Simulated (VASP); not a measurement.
BaTe:

```
Ba Te
1.0
     4.24482    0.00000    0.00000
     0.00000    4.24482    0.00000
     0.00000    0.00000    4.24482
Ba Te
1 1
Direct
  0.00000 0.00000 0.00000
  0.50000 0.50000 0.50000
```

Program: VASP 6.6.1. Alike in all runs: task single point; potentials or basis VASP PAW PBE potentials, release 64 (Ba_sv, Te); no spin polarisation; cell as given.

Problem. Order these runs on this cell by their band gap on the k mesh, lowest first.
A. level r2SCAN; k mesh 4 × 4 × 4; cutoff (eV) 550; smearing methfessel-paxton 0.2 eV
B. level PBE-based global hybrid with 40 % exact exchange; k mesh 4 × 4 × 4; cutoff (eV) 400; smearing gaussian 0.01 eV; grid for exact exchange (PRECFOCK) Normal; share of exact exchange 0.4
C. level PBE; k mesh 2 × 2 × 2; cutoff (eV) 500; smearing gaussian 0.01 eV
D. level PBE0; k mesh 4 × 4 × 4; cutoff (eV) 400; smearing gaussian 0.01 eV; grid for exact exchange (PRECFOCK) Normal; share of exact exchange 0.25
E. level HSE06; k mesh 4 × 4 × 4; cutoff (eV) 400; smearing methfessel-paxton 0.5 eV; grid for exact exchange (PRECFOCK) Normal; share of exact exchange 0.25; screening parameter 0.2079 1/Å

Solution. C (0.51 eV), A (1.09 eV), E (1.43 eV), D (2.12 eV), B (3.00 eV).

Caveats: some runs use coarse meshes; the structure was generated, so it needn't be the stable form of BaTe; spin-orbit coupling is left out, which moves the levels of the heavy elements; semilocal functionals underestimate gaps, and a narrow one can read as zero (at least some runs).

A k mesh can miss the band edges.

Run times: 5 timed runs behind this (inputs of 2 atoms) needed 6.8 s to 6.3 min of wall time each (median 5.4 min), on one MPI rank of Intel Xeon Platinum 8259CL (Skylake/Cascade Lake) or Intel Xeon Platinum 8488C (Sapphire Rapids). For example: PBE single point, 6.8 s; r2SCAN single point, 36 s; PBE0 single point, 5.4 min; HSE06 single point, 6.3 min. Launch command: `mpirun -np 1 vasp_std > vasp.out`. This isn't a like-for-like benchmark. The hosts were shared with other jobs, which can slow a run.
